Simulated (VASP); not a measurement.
Here is a VASP 6.6.1 calculation.

The input POSCAR:

```
ZnS
1.0
    0.0000000000      2.7050000000      2.7050000000
    2.7050000000      0.0000000000      2.7050000000
    2.7050000000      2.7050000000      0.0000000000
Zn S
1 1
Direct
    0.0000000000      0.0000000000      0.0000000000
    0.2500000000      0.2500000000      0.2500000000
```

File INCAR.step1:

```
SYSTEM = ZnS
PREC = Accurate
ENCUT = 550
ISMEAR = 0
SIGMA = 0.02
LREAL = .FALSE.
LASPH = .TRUE.
NELM = 120
GGA = PE
ALGO = Normal
EDIFF = 1E-5
LWAVE = .TRUE.
LCHARG = .FALSE.
GGA_COMPAT = .FALSE.
IBRION = 2
ISIF = 3
EDIFFG = -0.005
NELMIN = 4
NSW = 100
```

INCAR.step2

```
SYSTEM = ZnS
PREC = Accurate
ENCUT = 550
EDIFF = 1E-7
ISMEAR = 0
SIGMA = 0.02
LREAL = .FALSE.
LASPH = .TRUE.
NELM = 120
ALGO = Normal
ISIF = 3
LWAVE = .FALSE.
LCHARG = .FALSE.
METAGGA = R2SCAN
LMIXTAU = .TRUE.
IBRION = 2
NSW = 100
EDIFFG = -0.002
ISTART = 1
GGA_COMPAT = .FALSE.
NELMIN = 4
```

KPOINTS

```
regular mesh
0
G
  6 6 6
  0 0 0
```

Potentials or basis: VASP PAW PBE potentials, release 64 (Zn, S).

Launch:

```sh
$ cat potpaw_PBE.64/Zn/POTCAR potpaw_PBE.64/S/POTCAR > POTCAR
$ cp INCAR.step1 INCAR
$ mpirun -np 1 vasp_std > vasp.out
$ cp INCAR.step2 INCAR
$ mpirun -np 1 vasp_std > vasp.out
```

Predict the relaxed volume.

19.57 Å³/atom.

Predict the relaxed cell.

a = 3.811 Å, b = 3.811 Å, c = 3.811 Å, α = 60.00°, β = 60.00°, γ = 60.00°.

Final structure:
```xyz
2
Lattice="0.0000 2.6950 2.6950 2.6950 0.0000 2.6950 2.6950 2.6950 0.0000" Properties=species:S:1:pos:R:3 pbc="T T T"
Zn    0.0000    0.0000    0.0000
S     1.3475    1.3475    1.3475
```

Caveat: the PAW data sets were made with another functional, which shifts forces and pressure a little.

The r2SCAN cell relaxation behind this (2 atoms in its input) took 6.4 min (wall time) on one MPI rank of Intel Xeon 8259CL. The host was shared, so the time is rough.
